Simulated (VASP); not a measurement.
Runs of VASP 6.6.1 on NaWF3. The structure is that of space group P6/mmm (No. 191), or close to it. The cells are those of the table. The cell was generated, and may not be a known phase.

| task | spin | cell | cutoff (eV) | gap on the mesh (eV) | pressure (GPa) | moment (μB) |
| --- | --- | --- | --- | --- | --- | --- |
| single point | collinear | a = 4.677, b = 4.677, c = 6.006 Å, angles 90.0, 90.0, 120.0°, 5 atoms | 520 | none | -0.9 | (b) |
| relaxation of cell and atoms | collinear | relaxed from a = 4.100, b = 4.100, c = 5.379 Å, angles 90.0, 90.0, 120.0°, 5 atoms | 600 | none | 0.0 | 6.76 |
| single point | off | a = 4.100, b = 4.100, c = 5.379 Å, angles 90.0, 90.0, 120.0°, 5 atoms | 600 | none | 12.2 | - |
| single point | collinear | a = 4.100, b = 4.100, c = 5.379 Å, angles 90.0, 90.0, 120.0°, 5 atoms | 520 | none | 16.8 | (a) |

Alike in all rows: level PBE; potentials or basis VASP PAW PBE potentials, release 64 (Na_pv, W_sv, F); k mesh 6 × 6 × 4; smearing gaussian 0.1 eV.

Estimate the missing entries.

(a) 4.97; (b) 2.56.

Caveats: spin-orbit coupling is left out, which moves the levels of the heavy elements; the stress differs along the axes, from 8 to 14 GPa (at least some runs); the stress differs along the axes, from 10 to 20 GPa (at least some runs).

A k mesh can miss the band edges, and the runs leave out spin-orbit coupling on W.

A gap of «none» marks levels without a gap at the run's occupations.

Wall times with 5 atoms in the input: PBE single point (3 runs), 2 to 4.6 min each; PBE cell relaxation, 9.8 min. They ran on one MPI rank of AMD EPYC 9R45 (Zen 5) or Intel Xeon (Emerald Rapids). Launch command: `mpirun -np 1 vasp_std > vasp.out`. Each time covers all that its run computed. The hosts were shared with other jobs.
